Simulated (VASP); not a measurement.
# Al3Ga5N8 (P1) in VASP: single point with HSE06

Aim: the single point of Al3Ga5N8 with HSE06.

Program: VASP 6.6.1. These are calculated values, not measurements. Logs are shortened: lines on timing, memory, paths and dates and some standing lists are left out, and cuts for length are marked.

### Step 1. The cell of the first run

The typed cell holds 64 atoms: a = 8.905 Å, b = 8.905 Å, c = 8.905 Å, α = 90.00°, β = 90.00°, γ = 90.00°.

### Step 2. Single point, HSE06

The input, POSCAR:

```
Al3Ga5N8
1.0
    8.9050740000      0.0000000000      0.0000000000
    0.0000000000      8.9050740000      0.0000000000
    0.0000000000      0.0000000000      8.9050740000
Ga Al N
20 12 32
Direct
    0.0032810000      0.9991950000      0.0001770000
    0.0028270000      0.0007450000      0.5006610000
    0.0020730000      0.5006600000      0.0011970000
    0.4975570000      0.9991200000      0.9987370000
    0.4975930000      0.0006680000      0.5017530000
    0.4982910000      0.5007920000      0.9992450000
    0.4983620000      0.4990540000      0.5013400000
    0.2504080000      0.2499050000      0.0001280000
    0.2495580000      0.7489980000      0.5020650000
    0.7503280000      0.2511350000      0.0007810000
    0.7510540000      0.2513870000      0.5000950000
    0.7501730000      0.7491200000      0.9995690000
    0.7511980000      0.7482630000      0.5009740000
    0.7509320000      0.0005220000      0.2507460000
    0.7498050000      0.9991950000      0.7500590000
    0.7502740000      0.5003030000      0.7499070000
    0.0029090000      0.2508680000      0.7491620000
    0.0024440000      0.7482970000      0.2507960000
    0.4982880000      0.2507370000      0.2513310000
    0.4979650000      0.7489360000      0.2496150000
    0.0023680000      0.4992600000      0.4995180000
    0.2494210000      0.2507030000      0.4999040000
    0.2500870000      0.7492690000      0.9982730000
    0.2500010000      0.0001760000      0.2497010000
    0.2499550000      0.9989540000      0.7502540000
    0.2483290000      0.4988940000      0.2510010000
    0.2502560000      0.5002100000      0.7490440000
    0.7516510000      0.4993820000      0.2507270000
    0.0022160000      0.2512840000      0.2513690000
    0.0027160000      0.7486640000      0.7500700000
    0.4971250000      0.2497520000      0.7493120000
    0.4974000000      0.7493780000      0.7506160000
    0.1257340000      0.1258590000      0.1309110000
    0.1322230000      0.1250930000      0.6256840000
    0.1323640000      0.6251790000      0.1252840000
    0.1224050000      0.6212110000      0.6276310000
    0.6234640000      0.1245410000      0.1249310000
    0.6227880000      0.1287800000      0.6274750000
    0.6281620000      0.6214560000      0.1278080000
    0.6209440000      0.6277480000      0.6283730000
    0.3718040000      0.3781470000      0.1279580000
    0.3712090000      0.3720620000      0.6277150000
    0.3683210000      0.8746350000      0.1244470000
    0.3745890000      0.8744390000      0.6311790000
    0.8767780000      0.3753660000      0.1308540000
    0.8789850000      0.3782500000      0.6225720000
    0.8760620000      0.8740760000      0.1253140000
    0.8797020000      0.8721980000      0.6277300000
    0.3686720000      0.1251110000      0.3754100000
    0.3738390000      0.1247570000      0.8695070000
    0.3709800000      0.6212700000      0.3732970000
    0.3715650000      0.6274190000      0.8717050000
    0.8789910000      0.1280250000      0.3733780000
    0.8765650000      0.1252680000      0.8751520000
    0.8765660000      0.6187740000      0.3755660000
    0.8788580000      0.6272990000      0.8728830000
    0.1258550000      0.3753180000      0.3760370000
    0.1286370000      0.3782670000      0.8731490000
    0.1289130000      0.8771430000      0.3731540000
    0.1286340000      0.8719080000      0.8719760000
    0.6273230000      0.3782100000      0.3729890000
    0.6213840000      0.3720020000      0.8718270000
    0.6243580000      0.8748500000      0.3760160000
    0.6214250000      0.8710120000      0.8724440000
```

The input, INCAR.step1:

```
PREC = Accurate
ENCUT = 520
EDIFF = 1E-5
ISMEAR = -1
SIGMA = 0.05
LREAL = Auto
LASPH = T
NELM = 100
ALGO = Normal
ISIF = 2
LWAVE = T
LCHARG = F
NBANDS = 266
GGA = PE
LUSENCCL = F
```

The input, INCAR.step2:

```
PREC = Accurate
ENCUT = 520
EDIFF = 1E-6
ISMEAR = -1
SIGMA = 0.05
LREAL = Auto
LASPH = T
NELM = 100
ALGO = Normal
ISIF = 2
LWAVE = F
LCHARG = F
GGA = PE
LHFCALC = T
HFSCREEN = 0.2079
PRECFOCK = Fast
NBANDS = 266
ISTART = 1
LUSENCCL = F
```

The input, KPOINTS:

```
regular mesh
0
Gamma
  1 1 1
```

Potentials or basis: VASP PAW PBE potentials, release 64 (Ga_d, Al, N).

Run with:

```sh
$ cat potpaw_PBE.64/Ga_d/POTCAR potpaw_PBE.64/Al/POTCAR potpaw_PBE.64/N/POTCAR > POTCAR
$ cp INCAR.step1 INCAR
$ mpirun -np 1 vasp_gam > vasp.out
$ cp INCAR.step2 INCAR
$ mpirun -np 1 vasp_gam > vasp.out
```

OUTCAR:

```text
PREC = Accurate
   ENCUT = 520
   EDIFF = 1E-6
   ISMEAR = -1
   LREAL = Auto
   LASPH = T
   NELM = 100
   ISIF = 2
   GGA = PE
   LHFCALC = T
   HFSCREEN = 0.2079
   PRECFOCK = Fast
   ISTART = 1

 ion  position               nearest neighbor table
   1  0.003  0.999  0.000-  47 1.94  54 1.94  33 1.95  60 1.96  24 3.12  25 3.13  23 3.13
   2  0.003  0.001  0.501-  59 1.94  53 1.95  48 1.95  34 1.95  22 3.13  25 3.13  24 3.14
   3  0.002  0.501  0.001-  58 1.94  56 1.94  35 1.95  45 1.96  26 3.12  23 3.13
   4  0.498  0.999  0.999-  37 1.94  64 1.94  50 1.95  43 1.95  25 3.12  23 3.13  32 3.13  24 3.14

   5  0.498  0.001  0.502-  63 1.95  44 1.95  38 1.95  49 1.95  25 3.12  31 3.13  22 3.14
   6  0.498  0.501  0.999-  41 1.94  39 1.95  62 1.95  52 1.96  23 3.13  32 3.13  27 3.14
   7  0.498  0.499  0.501-  51 1.94  61 1.95  40 1.95  42 1.96  27 3.12  31 3.13  22 3.13
   8  0.250  0.250  0.000-  58 1.94  41 1.94  50 1.95  33 1.95  31 3.13
   9  0.250  0.749  0.502-  59 1.94  51 1.94  44 1.95  36 1.96  30 3.12  27 3.12  32 3.13  21 3.13
                            25 3.14
  10  0.750  0.251  0.001-  37 1.94  54 1.94  62 1.95  45 1.96  28 3.14
  11  0.751  0.251  0.500-  46 1.94  61 1.94  53 1.94  38 1.95  28 3.13
  12  0.750  0.749  1.000-  47 1.94  56 1.94  64 1.94  39 1.94
  13  0.751  0.748  0.501-  40 1.95  63 1.95  48 1.95  55 1.96
  14  0.751  0.001  0.251-  47 1.94  37 1.94  63 1.94  53 1.94
  15  0.750  0.999  0.750-  54 1.94  64 1.95  38 1.95  48 1.95
  16  0.750  0.500  0.750-  46 1.94  40 1.95  56 1.95  62 1.95
  17  0.003  0.251  0.749-  58 1.94  46 1.94  54 1.94  34 1.95  22 3.12  27 3.13  21 3.14  25 3.14

  18  0.002  0.748  0.251-  47 1.94  59 1.94  35 1.95  55 1.95  26 3.12  21 3.13
  19  0.498  0.251  0.251-  41 1.94  37 1.94  61 1.94  49 1.95  22 3.13  26 3.14  24 3.14
  20  0.498  0.749  0.250-  51 1.95  63 1.95  39 1.95  43 1.96
  21  0.002  0.499  0.500-  46 1.89  55 1.90  36 1.90  57 1.91  26 3.11  22 3.12  29 3.12   9 3.13
                            27 3.13  18 3.13  17 3.14  28 3.15  30 3.15
  22  0.249  0.251  0.500-  34 1.90  49 1.90  42 1.91  57 1.91  21 3.12  29 3.12  17 3.12   2 3.13
                            26 3.13  31 3.13   7 3.13  19 3.13   5 3.14  27 3.14  24 3.15  25 3.16
  23  0.250  0.749  0.998-  35 1.90  43 1.90  52 1.90  60 1.90  32 3.12  30 3.12   3 3.13   6 3.13
                             1 3.13   4 3.13  25 3.13  27 3.14  24 3.16  26 3.17
  24  0.250  0.000  0.250-  59 1.89  33 1.90  43 1.90  49 1.90   1 3.12   2 3.14   4 3.14  19 3.14
                            29 3.14  22 3.15  23 3.16
  25  0.250  0.999  0.750-  44 1.89  34 1.90  50 1.90  60 1.90   4 3.12   5 3.12   1 3.13   2 3.13
                            32 3.13  30 3.13  23 3.13  31 3.14   9 3.14  17 3.14  22 3.16
  26  0.248  0.499  0.251-  41 1.89  51 1.89  35 1.89  57 1.91  29 3.11  21 3.11  18 3.12   3 3.12
                            22 3.13  19 3.14  23 3.17
  27  0.250  0.500  0.749-  58 1.89  36 1.90  42 1.91  52 1.91   9 3.12   7 3.12  30 3.12  32 3.13
                            17 3.13  31 3.13  21 3.13   6 3.14  23 3.14  22 3.14
  28  0.752  0.499  0.251-  61 1.89  39 1.89  45 1.90  55 1.90  11 3.13  10 3.14  29 3.14  21 3.15

  29  0.002  0.251  0.251-  53 1.89  33 1.90  45 1.90  57 1.91  26 3.11  22 3.12  21 3.12  28 3.14
                            24 3.14
  30  0.003  0.749  0.750-  56 1.89  48 1.90  36 1.90  60 1.91   9 3.12  23 3.12  27 3.12  25 3.13
                            21 3.15
  31  0.497  0.250  0.749-  38 1.89  50 1.89  62 1.90  42 1.90   5 3.13  22 3.13   7 3.13  27 3.13
                             8 3.13  25 3.14
  32  0.497  0.749  0.751-  44 1.89  40 1.89  64 1.89  52 1.90  23 3.12  27 3.13   9 3.13  25 3.13
                             6 3.13   4 3.13
  33  0.126  0.126  0.131-  24 1.90  29 1.90   8 1.95   1 1.95
  34  0.132  0.125  0.626-  25 1.90  22 1.90  17 1.95   2 1.95
  35  0.132  0.625  0.125-  26 1.89  23 1.90  18 1.95   3 1.95
  36  0.122  0.621  0.628-  30 1.90  21 1.90  27 1.90   9 1.96
  37  0.623  0.125  0.125-  14 1.94   4 1.94  10 1.94  19 1.94
  38  0.623  0.129  0.627-  31 1.89  11 1.95   5 1.95  15 1.95
[... 24 lines left out ...]
  63  0.624  0.875  0.376-  14 1.94   5 1.95  13 1.95  20 1.95
  64  0.621  0.871  0.872-  32 1.89  12 1.94   4 1.94  15 1.95

  LATTYP: Found a simple cubic cell.
 ALAT       =     8.9050740000

  Lattice vectors:

 A1 = (   8.9050740000,   0.0000000000,   0.0000000000)
 A2 = (   0.0000000000,   8.9050740000,   0.0000000000)
 A3 = (   0.0000000000,   0.0000000000,   8.9050740000)

[... 208 lines left out ...]
   k-points           NKPTS =      1   k-points in BZ     NKDIM =      1   number of bands    NBANDS=    266
   number of dos      NEDOS =    301   number of ions     NIONS =     64
   total plane-waves  NPLWV = 343000
   dimension x,y,z NGX =    70 NGY =   70 NGZ =   70
   dimension x,y,z NGXF=   140 NGYF=  140 NGZF=  140
   ions per type =              20  12  32
   NGX,Y,Z   is equivalent  to a cutoff of  13.07, 13.07, 13.07 a.u.
   NGXF,Y,Z  is equivalent  to a cutoff of  26.14, 26.14, 26.14 a.u.
 SYSTEM =  unknown system
   PREC   = accura    normal or accurate (medium, high low for compatibility)
   ISTART =      1    job   : 0-new  1-cont  2-samecut
   ICHARG =      0    charge: 1-file 2-atom 10-const
   ISPIN  =      1    spin polarized calculation?
   LNONCOLLINEAR =      F non collinear calculations
   LSORBIT =      F    spin-orbit coupling
   LASPH  =      T    aspherical Exc in radial PAW
   ENCUT  =  520.0 eV  38.22 Ry    6.18 a.u.  16.56 16.56 16.56*2*pi/ulx,y,z
   NELM   =    100;   NELMIN=  2; NELMDL=  0     # of ELM steps
   EDIFF  = 0.1E-05   stopping-criterion for ELM
   LREAL  =      T    real-space projection
   EDIFFG = 0.1E-04   stopping-criterion for IOM
   NSW    =      0    number of steps for IOM
   IBRION =     -1    ionic relax: 0-MD 1-quasi-New 2-CG
   NFREE  =      0    steps in history (QN), initial steepest desc. (CG)
   ISIF   =      2    stress and relaxation
   ISYM   =      3    0-nonsym 1-usesym 2-fastsym
   POTIM  = 0.5000    time-step for ionic-motion
   TEBEG  =    0.0;   TEEND  =   0.0 temperature during run
   PSTRESS=    0.0 pullay stress
   NELECT =     456.0000    total number of electrons
   NUPDOWN=      -1.0000    fix difference up-down
   EMIN   =  10.00;   EMAX   =-10.00  energy-range for DOS
   EFERMI =   0.00;   METHOD = LEGACY
   ISMEAR =    -1;   SIGMA  =   0.05  broadening in eV -4-tet -1-fermi 0-gaus
   EFERMI_NEDOS =   21; number of points for ismear=-14 and -15
   IALGO  =     38    algorithm
   IMIX   =      1    mixing-type and parameters
     AMIX     =   0.40;   BMIX     =  1.00
     AMIX_MAG =   1.60;   BMIX_MAG =  1.00
  volume/ion in A,a.u.               =      11.03        74.46
  Fermi-wavevector in a.u.,A,eV,Ry     =   1.415008  2.673977 27.242235  2.002248
  Thomas-Fermi vector in A             =   2.536491
   LORBIT       =      0    0 simple, 1 ext, 2 COOP (PROOUT), +10 PAW based schemes
   GGA     = PE    functional components
   LHFCALC =     T    Hartree Fock is set to
   PRECFOCK=fast      Normal, Fast or Accurate (Low or Medium for compatibility)
   ENCUT4O =  -1.0   cutoff for four orbital integrals eV
   NKREDX  =     1    reduce k-point grid by
   NKREDY  =     1    reduce k-point grid by
   NKREDZ  =     1    reduce k-point grid by
   AEXX    =    0.2500 exact exchange contribution
   HFSCREEN=    0.2079 screening length (either q_TF or 0.3 A-1)
   HFSCREENC=   0.2079 screening length for correlation (either q_TF or 0.3 A-1)
   ENCUTFOCK=  -1.0 apply spherical cutoff to Coloumb kernel
   IVDW    =     0    specifies the selected vdW correction
   LEPSILON=     F    determine dielectric tensor
   LRPA    =     F    only Hartree local field effects (RPA)
 non-spin polarized calculation
  energy-cutoff  :      520.00
  volume of cell :      706.18
 maximum number of plane-waves:      9547
 NGX is ok and might be reduce to    70

 number of electron     456.0000168 magnetization

 Free energy of the ion-electron system (eV)
  ---------------------------------------------------
  ext. energy  EPLUGINS =         0.00000000
  ---------------------------------------------------
  free energy    TOTEN  =      -502.80984471 eV

  energy without entropy =     -502.80984471  energy(sigma->0) =     -502.80984471

 E-fermi :   6.0497     XC(G=0):  -9.3755

 val. band max:        4.7361736270   @ k =   0.0000   0.0000   0.0000
 cond. band min:       8.6191954204   @ k =   0.0000   0.0000   0.0000
 fundamental gap:      3.8830217934
 Fermi energy:         6.0497092044

 k-point     1 :       0.0000    0.0000    0.0000
  band No.  band energies     occupation
      1     -12.4087      2.00000
      2     -11.8901      2.00000
      3     -11.8822      2.00000
      4     -11.8603      2.00000
      5     -11.8431      2.00000
      6     -11.8009      2.00000
[... 232 lines left out ...]
    239      11.4536      0.00000
    240      11.5868      0.00000
 [bands above 240 left out]

------------------------ aborting loop because EDIFF is reached ----------------------------------------

  FORCE on cell =-STRESS in cart. coord.  units (eV):
  Direction    XX          YY          ZZ          XY          YZ          ZX
  --------------------------------------------------------------------------------------
  -------------------------------------------------------------------------------------
  Total       -5.1954900     -4.9426015     -5.2019923     -0.1416821     -0.0601412     -0.0860453
  in kB      -11.7875758    -11.2138200    -11.8023283     -0.3214496     -0.1364489     -0.1952204
  external PRESSURE =     -11.6012414 kB  Pullay stress =       0.0000000 kB

 VOLUME and BASIS-vectors are now :
 -----------------------------------------------------------------------------
  energy-cutoff  :      520.00
  volume of cell :      706.18
      direct lattice vectors                 reciprocal lattice vectors
     8.905074000  0.000000000  0.000000000     0.112295529  0.000000000  0.000000000
     0.000000000  8.905074000  0.000000000     0.000000000  0.112295529  0.000000000
     0.000000000  0.000000000  8.905074000     0.000000000  0.000000000  0.112295529

 POSITION                                       TOTAL-FORCE (eV/Angst)
 -----------------------------------------------------------------------------------
      0.02922      8.89791      0.00158        -0.036582     -0.005274      0.025564
      0.02517      0.00663      4.45842         0.045510      0.005744     -0.016391
      0.01846      4.45841      0.01066         0.046993      0.020086     -0.015433
      4.43078      8.89724      8.89383        -0.005687     -0.014413     -0.029332
      4.43110      0.00595      4.46815        -0.010709     -0.004805      0.011807
      4.43732      4.45959      8.89835        -0.008975     -0.032559      0.011742
[... 56 lines left out ...]
      5.55995      7.79060      3.34845         0.008561      0.017079      0.006146
      5.53384      7.75643      7.76918        -0.036804     -0.036198     -0.020645
 -----------------------------------------------------------------------------------
    total drift:                                0.007769      0.001478      0.016049

  FREE ENERGIE OF THE ION-ELECTRON SYSTEM (eV)
  ---------------------------------------------------
  free  energy   TOTEN  =      -502.8098447075 eV

  energy  without entropy=     -502.8098447074  energy(sigma->0) =     -502.80984471
```

It took 6.4 min on 1 × NVIDIA H100 80GB with 1 thread of Intel Xeon 8481C, shared host; peak memory 1.5 GiB.

What came out:

- Free energy: -502.8098 eV
- Pressure: -1.2 GPa
- Largest force: 0.097 eV/Å
- Band gap on the k mesh: 3.88 eV

Forces in eV/Å, atoms in the order of the input:
```
Ga  -0.037 -0.005  0.026
Ga   0.046  0.006 -0.016
Ga   0.047  0.020 -0.015
Ga  -0.006 -0.014 -0.029
Ga  -0.011 -0.005  0.012
Ga  -0.009 -0.033  0.012
Ga  -0.005  0.020 -0.030
Ga  -0.006  0.041 -0.002
Ga   0.004 -0.004 -0.013
Ga  -0.012 -0.027  0.008
Ga   0.024  0.042 -0.022
Ga   0.013 -0.003 -0.007
Ga  -0.013 -0.014  0.010
Ga   0.010 -0.001 -0.026
Ga  -0.008 -0.012  0.010
Ga   0.006  0.014 -0.030
Ga   0.014  0.025 -0.010
Ga   0.011  0.013 -0.014
Ga  -0.001  0.021 -0.024
Ga  -0.010 -0.034  0.019
Al  -0.032  0.006  0.054
Al   0.005 -0.008  0.059
Al   0.000  0.021  0.043
Al  -0.050  0.022  0.081
Al   0.083  0.033 -0.014
Al   0.076  0.050 -0.001
Al  -0.042  0.014  0.056
Al  -0.002 -0.003  0.053
Al   0.004  0.015  0.059
Al   0.003  0.009  0.013
Al   0.037  0.021  0.016
Al   0.032  0.027  0.009
N   -0.013 -0.033  0.051
N    0.038 -0.058 -0.027
N    0.043 -0.049 -0.035
N   -0.036 -0.049  0.013
N    0.004  0.002  0.020
N   -0.078  0.029  0.031
N    0.056 -0.049  0.028
N   -0.075  0.033  0.047
N   -0.068  0.032  0.053
N   -0.030 -0.046  0.018
N   -0.066  0.029 -0.015
N   -0.038 -0.037  0.071
N   -0.028 -0.022  0.059
N    0.033  0.019 -0.063
N   -0.002  0.007  0.007
N    0.035 -0.053  0.041
N   -0.055  0.003 -0.009
N    0.000 -0.006 -0.070
N   -0.028 -0.032 -0.016
N   -0.034  0.042 -0.064
N    0.034  0.040 -0.054
N    0.018  0.013  0.001
N    0.007 -0.076 -0.011
N    0.034  0.046 -0.044
N   -0.018 -0.035 -0.046
N    0.047  0.025 -0.059
N    0.031  0.040 -0.062
N    0.032 -0.058 -0.062
N    0.050  0.023 -0.053
N   -0.037 -0.019 -0.022
N    0.009  0.017  0.006
N   -0.037 -0.036 -0.021
```

Levels at points of the mesh, in eV from the valence-band top:
```csv
k point,band 225,band 226,band 227,band 228,band 229,band 230,band 231,band 232
"(0.00, 0.00, 0.00)",-0.72,-0.04,-0.01,0.00,3.88,4.48,4.50,4.51
```

Caveat: the k points lie up to 0.71 Å⁻¹ apart; the PAW data sets were made with another functional, which shifts forces and pressure a little. A k mesh can miss the band edges.
